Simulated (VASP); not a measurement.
A run of VASP 6.6.1:

The input INCAR:

```
SYSTEM = LiBr
PREC     = Accurate       ! precision mode
ENCUT    = 750            ! plane-wave cutoff, eV
EDIFF    = 1E-6           ! SCF threshold, eV
ISMEAR   = 0              ! smearing method
SIGMA    = 0.01           ! smearing width, eV
LREAL    = .FALSE.        ! projectors in reciprocal space
LASPH    = .TRUE.         ! aspherical terms in the spheres
NELM     = 120            ! most SCF steps
ALGO     = Normal         ! electronic algorithm
ISIF     = 2              ! what is computed and relaxed
LWAVE    = .FALSE.        ! write WAVECAR
LCHARG   = .FALSE.        ! write CHGCAR
GGA      = PE             ! functional
NBANDS   = 12             ! bands
GGA_COMPAT= .FALSE.
```

The input KPOINTS:

```
regular mesh
0
G
  3 3 3
  0 0 0
```

POSCAR

```
LiBr
1.0
    0.0000000000      2.7733468800      2.7733468800
    2.7733468800      0.0000000000      2.7733468800
    2.7733468800      2.7733468800      0.0000000000
Li Br
1 1
Direct
    0.0000000000      0.0000000000      0.0000000000
    0.5000000000      0.5000000000      0.5000000000
```

Potentials or basis: VASP PAW PBE potentials, release 64 (Li_sv, Br).

Command:

```sh
$ cat potpaw_PBE.64/Li_sv/POTCAR potpaw_PBE.64/Br/POTCAR > POTCAR
$ mpirun -np 1 vasp_std > vasp.out
```

Hardware: 1 thread of Intel Xeon 8259CL, on a shared host.

**Question.** How long does it take, and how much memory?

**Answer.** It took 8.7 s on 1 thread of Intel Xeon 8259CL (shared host), peak memory 0.2 GiB. Counts: scf iterations 11, k points 4.
